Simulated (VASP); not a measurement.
# SrCd3 (Pm-3m) in VASP: notebook

The runs below take SrCd3 through single point, with LDA.

Program: VASP 6.6.1. These are calculated values, not measurements. Logs are shortened: lines on timing, memory, paths and dates and some standing lists are left out, and cuts for length are marked.

### Step 1. The cell of the first run

Symmetry: Pm-3m, No. 221, cubic system. The conventional cell has a = 6.429 Å, b = 6.429 Å, c = 6.429 Å, α = 90.00°, β = 90.00°, γ = 90.00°. Within 4.2 Å of Sr (site symmetry m-3m) lie 6 Cd at 3.21 Å. Within 4.2 Å of Cd (site symmetry 4/mmm) lie 2 Sr at 3.21 Å.

### Step 2. Single point, LDA

Input file INCAR:

```
PREC     = Accurate       # precision mode
ENCUT    = 500            # plane-wave cutoff, eV
EDIFF    = 1E-6           # SCF threshold, eV
ISMEAR   = -1             # smearing method
SIGMA    = 0.1            # smearing width, eV
LREAL    = F              # projectors in reciprocal space
LASPH    = T              # aspherical terms in the spheres
NELM     = 120            # most SCF steps
ALGO     = Normal         # electronic algorithm
ISIF     = 2              # what is computed and relaxed
LWAVE    = F              # write WAVECAR
LCHARG   = F              # write CHGCAR
GGA      = CA             # functional
NBANDS   = 31             # bands
GGA_COMPAT= F
```

Input file KPOINTS:

```
regular mesh
0
Gamma
  5 5 5
```

Input file POSCAR:

```
SrCd3
1.0
    6.4288388533      0.0000000000      0.0000000000
    0.0000000000      6.4288388533      0.0000000000
    0.0000000000      0.0000000000      6.4288388533
Sr Cd
1 3
Direct
    0.0000000000      0.0000000000      0.0000000000
    0.5000000000      0.0000000000      0.0000000000
    0.0000000000      0.0000000000      0.5000000000
    0.0000000000      0.5000000000      0.0000000000
```

Potentials or basis: VASP PAW LDA potentials, release 64 (Sr_sv, Cd).

Launch:

```sh
$ cat potpaw_LDA.64/Sr_sv/POTCAR potpaw_LDA.64/Cd/POTCAR > POTCAR
$ mpirun -np 1 vasp_std > vasp.out
```

OUTCAR:

```text
PREC = Accurate
   ENCUT = 500
   EDIFF = 1E-6
   ISMEAR = -1
   LREAL = F
   LASPH = T
   NELM = 120
   ISIF = 2
   GGA = CA

 ion  position               nearest neighbor table
   1  0.000  0.000  0.000-   2 3.21   3 3.21   4 3.21   3 3.21   4 3.21   2 3.21
   2  0.500  0.000  0.000-   1 3.21   1 3.21
   3  0.000  0.000  0.500-   1 3.21   1 3.21
   4  0.000  0.500  0.000-   1 3.21   1 3.21

  LATTYP: Found a simple cubic cell.
 ALAT       =     6.4288388533

  Lattice vectors:

 A1 = (   6.4288388533,   0.0000000000,   0.0000000000)
 A2 = (   0.0000000000,   6.4288388533,   0.0000000000)
 A3 = (   0.0000000000,   0.0000000000,   6.4288388533)

Analysis of symmetry for initial positions (statically):
=====================================================================
 Subroutine PRICEL returns:
 Original cell was already a primitive cell.

 Routine SETGRP: Setting up the symmetry group for a
 simple cubic supercell.

 Subroutine GETGRP returns: Found 48 space group operations
 (whereof 48 operations were pure point group operations)
 out of a pool of 48 trial point group operations.

The static configuration has the point symmetry O_h .

Analysis of symmetry for dynamics (positions and initial velocities):
=====================================================================
 Subroutine PRICEL returns:
 Original cell was already a primitive cell.

 Routine SETGRP: Setting up the symmetry group for a
 simple cubic supercell.

 Subroutine GETGRP returns: Found 48 space group operations
 (whereof 48 operations were pure point group operations)
 out of a pool of 48 trial point group operations.

The dynamic configuration has the point symmetry O_h .

 Subroutine INISYM returns: Found 48 space group operations
 (whereof 48 operations are pure point group operations),
 and found     1 'primitive' translations

----------------------------------------------------------------------------------------

                                     Primitive cell

  volume of cell :     265.7037

  direct lattice vectors                    reciprocal lattice vectors
     6.428838853  0.000000000  0.000000000     0.155549085  0.000000000  0.000000000
     0.000000000  6.428838853  0.000000000     0.000000000  0.155549085  0.000000000
     0.000000000  0.000000000  6.428838853     0.000000000  0.000000000  0.155549085

  length of vectors
     6.428838853  6.428838853  6.428838853     0.155549085  0.155549085  0.155549085

  position of ions in fractional coordinates (direct lattice)
     0.000000000  0.000000000  0.000000000
     0.500000000  0.000000000  0.000000000
     0.000000000  0.000000000  0.500000000
     0.000000000  0.500000000  0.000000000

  ion indices of the primitive-cell ions
   primitive index   ion index
                 1           1
                 2           2
                 3           3
                 4           4

----------------------------------------------------------------------------------------

 KPOINTS: regular mesh

Automatic generation of k-mesh.
 Grid dimensions read from file:
 generate k-points for:    5    5    5

 Generating k-lattice:

  Cartesian coordinates                     Fractional coordinates (reciprocal lattice)
     0.031109817  0.000000000  0.000000000     0.200000000  0.000000000  0.000000000
     0.000000000  0.031109817  0.000000000     0.000000000  0.200000000  0.000000000
     0.000000000  0.000000000  0.031109817     0.000000000  0.000000000  0.200000000

  Length of vectors
     0.031109817  0.031109817  0.031109817

  Shift w.r.t. Gamma in fractional coordinates (k-lattice)
     0.000000000  0.000000000  0.000000000

 Subroutine IBZKPT returns following result:
 ===========================================

 Found     10 irreducible k-points:

 Following reciprocal coordinates:
            Coordinates               Weight
  0.000000  0.000000  0.000000      1.000000
  0.200000  0.000000  0.000000      6.000000
  0.400000  0.000000  0.000000      6.000000
  0.200000  0.200000  0.000000     12.000000
  0.400000  0.200000  0.000000     24.000000
  0.400000  0.400000  0.000000     12.000000
  0.200000  0.200000  0.200000      8.000000
  0.400000  0.200000  0.200000     24.000000
  0.400000  0.400000  0.200000     24.000000
  0.400000  0.400000  0.400000      8.000000
   k-points           NKPTS =     10   k-points in BZ     NKDIM =     10   number of bands    NBANDS=     31
   number of dos      NEDOS =    301   number of ions     NIONS =      4
   total plane-waves  NPLWV = 110592
   dimension x,y,z NGX =    48 NGY =   48 NGZ =   48
   dimension x,y,z NGXF=    96 NGYF=   96 NGZF=   96
   ions per type =               1   3
   NGX,Y,Z   is equivalent  to a cutoff of  12.41, 12.41, 12.41 a.u.
   NGXF,Y,Z  is equivalent  to a cutoff of  24.83, 24.83, 24.83 a.u.
 SYSTEM =  unknown system
   PREC   = accura    normal or accurate (medium, high low for compatibility)
   ISTART =      0    job   : 0-new  1-cont  2-samecut
   ICHARG =      2    charge: 1-file 2-atom 10-const
   ISPIN  =      1    spin polarized calculation?
   LNONCOLLINEAR =      F non collinear calculations
   LSORBIT =      F    spin-orbit coupling
   LASPH  =      T    aspherical Exc in radial PAW
   ENCUT  =  500.0 eV  36.75 Ry    6.06 a.u.  11.72 11.72 11.72*2*pi/ulx,y,z
   NELM   =    120;   NELMIN=  2; NELMDL= -5     # of ELM steps
   EDIFF  = 0.1E-05   stopping-criterion for ELM
   LREAL  =      F    real-space projection
   EDIFFG = 0.1E-04   stopping-criterion for IOM
   NSW    =      0    number of steps for IOM
   IBRION =     -1    ionic relax: 0-MD 1-quasi-New 2-CG
   NFREE  =      0    steps in history (QN), initial steepest desc. (CG)
   ISIF   =      2    stress and relaxation
   ISYM   =      2    0-nonsym 1-usesym 2-fastsym
   POTIM  = 0.5000    time-step for ionic-motion
   TEBEG  =    0.0;   TEEND  =   0.0 temperature during run
   PSTRESS=    0.0 pullay stress
   NELECT =      46.0000    total number of electrons
   NUPDOWN=      -1.0000    fix difference up-down
   EMIN   =  10.00;   EMAX   =-10.00  energy-range for DOS
   EFERMI =   0.00;   METHOD = LEGACY
   ISMEAR =    -1;   SIGMA  =   0.10  broadening in eV -4-tet -1-fermi 0-gaus
   EFERMI_NEDOS =   21; number of points for ismear=-14 and -15
   IALGO  =     38    algorithm
   IMIX   =      4    mixing-type and parameters
     AMIX     =   0.40;   BMIX     =  1.00
     AMIX_MAG =   1.60;   BMIX_MAG =  1.00
  volume/ion in A,a.u.               =      66.43       448.26
  Fermi-wavevector in a.u.,A,eV,Ry     =   0.912420  1.724224 11.326995  0.832511
  Thomas-Fermi vector in A             =   2.036814
   LORBIT       =      0    0 simple, 1 ext, 2 COOP (PROOUT), +10 PAW based schemes
   GGA     = CA    functional components
   LHFCALC =     F    Hartree Fock is set to
   AEXX    =    0.0000 exact exchange contribution
   IVDW    =     0    specifies the selected vdW correction
   LEPSILON=     F    determine dielectric tensor
   LRPA    =     F    only Hartree local field effects (RPA)
 non-spin polarized calculation
  energy-cutoff  :      500.00
  volume of cell :      265.70
 maximum number of plane-waves:      6763
 NGX is ok and might be reduce to    48

 number of electron      45.9999981 magnetization

 Free energy of the ion-electron system (eV)
  ---------------------------------------------------
  ext. energy  EPLUGINS =         0.00000000
  ---------------------------------------------------
  free energy    TOTEN  =        -2.95373793 eV

  energy without entropy =       -2.81714750  energy(sigma->0) =       -2.88544272

 E-fermi :  -1.0590     XC(G=0):  -6.1938

 val. band max:       -1.0788109218   @ k =   0.4000   0.2000   0.0000
 cond. band min:      -1.0450759390   @ k =   0.4000   0.4000   0.4000
 fundamental gap:      0.0337349828
 Fermi energy:        -1.0590326812

 k-point     1 :       0.0000    0.0000    0.0000
  band No.  band energies     occupation
      1     -37.2783      2.00000
      2     -19.4275      2.00000
      3     -19.4275      2.00000
      4     -19.4275      2.00000
      5     -10.0296      2.00000
      6     -10.0009      2.00000
[... 23 lines left out ...]
     30       1.9597      0.00000
     31       1.9597      0.00000

 k-point     2 :       0.2000    0.0000    0.0000
  band No.  band energies     occupation
      1     -37.2782      2.00000
      2     -19.4323      2.00000
      3     -19.4276      2.00000
      4     -19.4276      2.00000
      5     -10.0231      2.00000
      6     -10.0008      2.00000
[... 23 lines left out ...]
     30       1.8091      0.00000
     31       2.4122      0.00000

 k-point     3 :       0.4000    0.0000    0.0000
  band No.  band energies     occupation
      1     -37.2781      2.00000
      2     -19.4401      2.00000
      3     -19.4278      2.00000
      4     -19.4278      2.00000
      5     -10.0201      2.00000
      6     -10.0006      2.00000
[... 23 lines left out ...]
     30       1.4484      0.00000
     31       2.6151      0.00000

 k-point     4 :       0.2000    0.2000    0.0000
  band No.  band energies     occupation
      1     -37.2782      2.00000
      2     -19.4324      2.00000
      3     -19.4324      2.00000
      4     -19.4278      2.00000
      5     -10.0152      2.00000
      6      -9.9857      2.00000
[... 23 lines left out ...]
     30       1.8238      0.00000
     31       2.3334      0.00000

 k-point     5 :       0.4000    0.2000    0.0000
  band No.  band energies     occupation
      1     -37.2781      2.00000
      2     -19.4402      2.00000
      3     -19.4326      2.00000
      4     -19.4280      2.00000
      5     -10.0124      2.00000
      6      -9.9821      2.00000
[... 23 lines left out ...]
     30       1.8563      0.00000
     31       1.9753      0.00000

 k-point     6 :       0.4000    0.4000    0.0000
  band No.  band energies     occupation
      1     -37.2780      2.00000
      2     -19.4404      2.00000
      3     -19.4404      2.00000
      4     -19.4282      2.00000
      5     -10.0102      2.00000
      6      -9.9428      2.00000
[... 23 lines left out ...]
     30       1.1353      0.00000
     31       2.7834      0.00000

 k-point     7 :       0.2000    0.2000    0.2000
  band No.  band energies     occupation
      1     -37.2781      2.00000
      2     -19.4326      2.00000
      3     -19.4326      2.00000
      4     -19.4326      2.00000
      5      -9.9968      2.00000
      6      -9.9779      2.00000
[... 23 lines left out ...]
     30       2.3494      0.00000
     31       2.4173      0.00000

 k-point     8 :       0.4000    0.2000    0.2000
  band No.  band energies     occupation
      1     -37.2780      2.00000
      2     -19.4403      2.00000
      3     -19.4328      2.00000
      4     -19.4328      2.00000
      5      -9.9906      2.00000
      6      -9.9778      2.00000
[... 23 lines left out ...]
     30       2.1522      0.00000
     31       2.4119      0.00000

 k-point     9 :       0.4000    0.4000    0.2000
  band No.  band energies     occupation
      1     -37.2779      2.00000
      2     -19.4405      2.00000
      3     -19.4405      2.00000
      4     -19.4330      2.00000
      5      -9.9843      2.00000
      6      -9.9429      2.00000
[... 23 lines left out ...]
     30       2.0072      0.00000
     31       2.7310      0.00000

 k-point    10 :       0.4000    0.4000    0.4000
  band No.  band energies     occupation
      1     -37.2778      2.00000
      2     -19.4407      2.00000
      3     -19.4407      2.00000
      4     -19.4407      2.00000
      5      -9.9442      2.00000
      6      -9.9414      2.00000
[... 23 lines left out ...]
     30       3.0319      0.00000
     31       3.0319      0.00000

------------------------ aborting loop because EDIFF is reached ----------------------------------------

  FORCE on cell =-STRESS in cart. coord.  units (eV):
  Direction    XX          YY          ZZ          XY          YZ          ZX
  --------------------------------------------------------------------------------------
  -------------------------------------------------------------------------------------
  Total        0.0428838      0.0428838      0.0428838      0.0000000     -0.0000000     -0.0000000
  in kB        0.2585870      0.2585870      0.2585870      0.0000000     -0.0000000     -0.0000000
  external PRESSURE =       0.2585870 kB  Pullay stress =       0.0000000 kB

 VOLUME and BASIS-vectors are now :
 -----------------------------------------------------------------------------
  energy-cutoff  :      500.00
  volume of cell :      265.70
      direct lattice vectors                 reciprocal lattice vectors
     6.428838853  0.000000000  0.000000000     0.155549085  0.000000000  0.000000000
     0.000000000  6.428838853  0.000000000     0.000000000  0.155549085  0.000000000
     0.000000000  0.000000000  6.428838853     0.000000000  0.000000000  0.155549085

 POSITION                                       TOTAL-FORCE (eV/Angst)
 -----------------------------------------------------------------------------------
      0.00000      0.00000      0.00000         0.000000      0.000000      0.000000
      3.21442      0.00000      0.00000         0.000000      0.000000      0.000000
      0.00000      0.00000      3.21442         0.000000      0.000000      0.000000
      0.00000      3.21442      0.00000         0.000000      0.000000      0.000000
 -----------------------------------------------------------------------------------
    total drift:                                0.000000      0.000000      0.000000

  FREE ENERGIE OF THE ION-ELECTRON SYSTEM (eV)
  ---------------------------------------------------
  free  energy   TOTEN  =        -2.9537379313 eV

  energy  without entropy=       -2.8171475011  energy(sigma->0) =       -2.88544272
```

It took 76 s on 1 thread of Intel Xeon (Emerald Rapids), shared host; peak memory 0.29 GiB.

What came out:

```
Free energy            : -2.9537 eV
Pressure               : 0.0 GPa
Band gap on the k mesh : zero (bands 23 and 24 overlap by 0.45 eV)
```

### Step 3. Single point, LDA

This run uses another cell than the first one, of 25.04 Å³/atom.

Input file INCAR:

```
PREC = Accurate
ENCUT = 500
EDIFF = 1E-6
ISMEAR = -1
SIGMA = 0.1
LREAL = F
LASPH = T
NELM = 120
ALGO = Normal
ISIF = 2
LWAVE = F
LCHARG = F
GGA = CA
NBANDS = 31
GGA_COMPAT = F
```

KPOINTS is that of step 2.

Input file POSCAR:

```
SrCd3
1.0
    4.6440348124      0.0000000000      0.0000000000
    0.0000000000      4.6440348124      0.0000000000
    0.0000000000      0.0000000000      4.6440348124
Sr Cd
1 3
Direct
    0.0000000000      0.0000000000      0.0000000000
    0.0000000000      0.5000000000      0.5000000000
    0.5000000000      0.0000000000      0.5000000000
    0.5000000000      0.5000000000      0.0000000000
```

Potentials or basis: VASP PAW LDA potentials, release 64 (Sr_sv, Cd).

Launch:

```sh
$ cat potpaw_LDA.64/Sr_sv/POTCAR potpaw_LDA.64/Cd/POTCAR > POTCAR
$ mpirun -np 1 vasp_std > vasp.out
```

Wall time 19 s (1 thread of Intel Xeon (Emerald Rapids), shared host); peak memory 0.18 GiB.

It converged, with:

```
Free energy            : -7.2021 eV
Pressure               : 0.3 GPa
Band gap on the k mesh : zero (bands 23 and 24 overlap by 0.83 eV)
```

Levels at points of the mesh, in eV from the Fermi level:
```tsv
k point	band 19	band 20	band 21	band 22	band 23	band 24	band 25	band 26
(0.00, 0.00, 0.00)	-8.17	-7.43	-0.71	-0.71	0.19	0.19	0.19	4.15
```

The gap in the log of VASP goes by the Fermi energy; the results here count the filled bands.